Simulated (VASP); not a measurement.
A run of VASP 6.6.1:

The input INCAR:

```
PREC = Accurate
ENCUT = 500
EDIFF = 1E-6
ISMEAR = 0
SIGMA = 0.2
LREAL = F
LASPH = T
NELM = 120
ALGO = Normal
ISIF = 2
LWAVE = F
LCHARG = F
GGA = PE
NBANDS = 60
GGA_COMPAT = F
```

KPOINTS

```
Automatic mesh
0
Gamma
  3 3 4
```

POSCAR

```
Zr3W
1.0
    6.2833220525      0.0000000000      0.0000000000
   -3.1416610262      5.4415165176      0.0000000000
    0.0000000000      0.0000000000      4.9589514964
Zr W
6 2
Direct
    0.8258441067      0.1741558933      0.2500000000
    0.3483117866      0.1741558933      0.2500000000
    0.8258441067      0.6516882134      0.2500000000
    0.6516882134      0.8258441067      0.7500000000
    0.1741558933      0.3483117866      0.7500000000
    0.1741558933      0.8258441067      0.7500000000
    0.3333333333      0.6666666667      0.2500000000
    0.6666666667      0.3333333333      0.7500000000
```

Potentials or basis: VASP PAW PBE potentials, release 64 (Zr_sv, W_sv).

Launch:

```sh
$ cat potpaw_PBE.64/Zr_sv/POTCAR potpaw_PBE.64/W_sv/POTCAR > POTCAR
$ mpirun -np 1 vasp_std > vasp.out
```

Hardware: 1 thread of Intel Xeon 8259CL (shared host).

Question: Estimate the wall time of this run.

Answer: Run time: 95 s on 1 thread of Intel Xeon 8259CL (shared host), peak memory 0.31 GiB. Counts: scf iterations 14, k points 9.
